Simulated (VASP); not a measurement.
Wanted: the native input for a VASP 6.6.1 run.

* Task: single point
* Functional: PBE
* Potentials or basis: VASP PAW PBE potentials, release 64 (Zn, S)
* Cutoff: 500 eV
* k mesh: 12 × 12 × 12
* Occupations: gaussian, width 0.02 eV
* Spin: no spin polarisation
* Dipole correction: no
* Further INCAR settings: ALGO = Normal; EDIFF = 1e-06; NBANDS = 16

The structure of ZnS lies in POSCAR:

```
ZnS
1.0
    0.0000000000      2.7751805140      2.7751805140
    2.7751805140      0.0000000000      2.7751805140
    2.7751805140      2.7751805140      0.0000000000
Zn S
1 1
Direct
    0.2500000000      0.2500000000      0.2500000000
    0.0000000000      0.0000000000      0.0000000000
```

The input as run:

INCAR

```
PREC = Accurate ; ENCUT = 500
EDIFF = 1E-6 ; ISMEAR = 0
SIGMA = 0.02 ; LREAL = False
LASPH = True ; NELM = 120
ALGO = Normal ; ISIF = 2
LWAVE = False ; LCHARG = False
GGA = PE ; NBANDS = 16
GGA_COMPAT = False
```

KPOINTS

```
Automatic mesh
0
Gamma
  12 12 12
```

Potentials or basis: VASP PAW PBE potentials, release 64 (Zn, S).

Run with:

```bash
$ cat potpaw_PBE.64/Zn/POTCAR potpaw_PBE.64/S/POTCAR > POTCAR
$ mpirun -np 1 vasp_std > vasp.out
```

Results of the run:

The pressure is -3.5 GPa and the band gap on the k mesh is 1.77 eV.

Caveat: the cell stands under tension.

Wall time 57 s on 1 thread of Intel Xeon 8481C (shared host), peak memory 0.19 GiB.
